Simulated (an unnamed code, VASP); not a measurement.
**PtF2 in VASP and in the unnamed code**

File INCAR:

```
PREC = Accurate
ENCUT = 600
EDIFF = 1E-6
ISMEAR = 0
SIGMA = 0.1
LREAL = F
LASPH = T
NELM = 60
ALGO = Normal
ISIF = 3
LWAVE = F
LCHARG = F
GGA = PE
IBRION = 2
NSW = 90
EDIFFG = -0.04
```

The input KPOINTS:

```
Automatic mesh
0
Gamma
  6 6 4
```

POSCAR

```
PtF2
1.0
    1.7976173800     -2.4112845000      0.0000000000
    1.7976173800      2.4112845000      0.0000000000
    0.0000000000      0.0000000000      4.6893492800
Pt F
1 2
Direct
    0.5000000000      0.5000000000      0.2797485900
    0.7418291300      0.7418291300      0.6007451100
    0.2581708700      0.2581708700      0.6007451100
```

Input for the unnamed code:

```yaml
crystal:
  lattice:
    - [1.79761738, -2.4112845, 0.0]
    - [1.79761738, 2.4112845, 0.0]
    - [0.0, 0.0, 4.68934928]
  atoms:
    - { symbol: Pt, position: [0.5, 0.5, 0.27974859] }
    - { symbol: F, position: [0.74182913, 0.74182913, 0.60074511] }
    - { symbol: F, position: [0.25817087, 0.25817087, 0.60074511] }
basis:
  ecutwfc: 420
kpoints:
  mp_grid: { grid: [6, 6, 4] }
hamiltonian:
  xc: pbe
scf:
  occupations: { method: gaussian, width: 0.1 }
  lower_state_search: "off"
output:
  forces: true
  stress: true
  eigenvalues: true
relax:
  adjacent_minimum: "off"
  f_tol: 0.04
  max_steps: 70
  cell: { stress_tol: 0.4 }
```

Alike in both runs: task relaxation of cell and atoms; functional PBE; k mesh 6 × 6 × 4; occupations gaussian, width 0.1 eV; no spin polarisation.

|  | VASP | unnamed code |
| --- | --- | --- |
| version | VASP 6.6.1 | unnamed code |
| potentials or method | VASP PAW PBE potentials, release 64 (Pt, F), cutoff 600 eV | scalar-relativistic, plane waves, PAW |
| valence electrons in the cell | 24 | 32 |

VASP gave:

- gap on the k mesh at the Fermi level, each at its own relaxed structure (eV): 0.46
- relaxed volume (Å³/atom): 14.41
- relaxed cell length with the largest relative difference (Å): 3.696

Question: What did the unnamed code give for the same quantities?

Answer: gap on the k mesh at the Fermi level, each at its own relaxed structure (eV): 1.21; relaxed volume (Å³/atom): 19.28; relaxed cell length with the largest relative difference (Å): 4.321.

One of these differences is far larger than is usual between the two programs; its cause wasn't traced. VASP's potentials hold 24 valence electrons a cell and the unnamed code's 32, so a difference there can come from the potentials and not from the codes.

Neither program's run includes spin-orbit coupling.

Cost of the runs:

|  | VASP | unnamed code |
| --- | --- | --- |
| wall time | not given | 51 s |
| run on | 1 core | 1 thread |
| processor | AMD EPYC 7R13 (Zen 3) | AMD EPYC 9R14 (Zen 4) |
| launch command | `mpirun -np 1 vasp_std > vasp.out` | `dft run input.yaml --threads 1 --pin off --max-ram 2560MiB --backend cpu --events-out ev --progress --plain --runs-dir out` |

Each time is that of a single run on a host shared with other jobs, which can slow it. The unnamed code's time covers its whole relaxation, of 31 steps. The unnamed code was a development build.
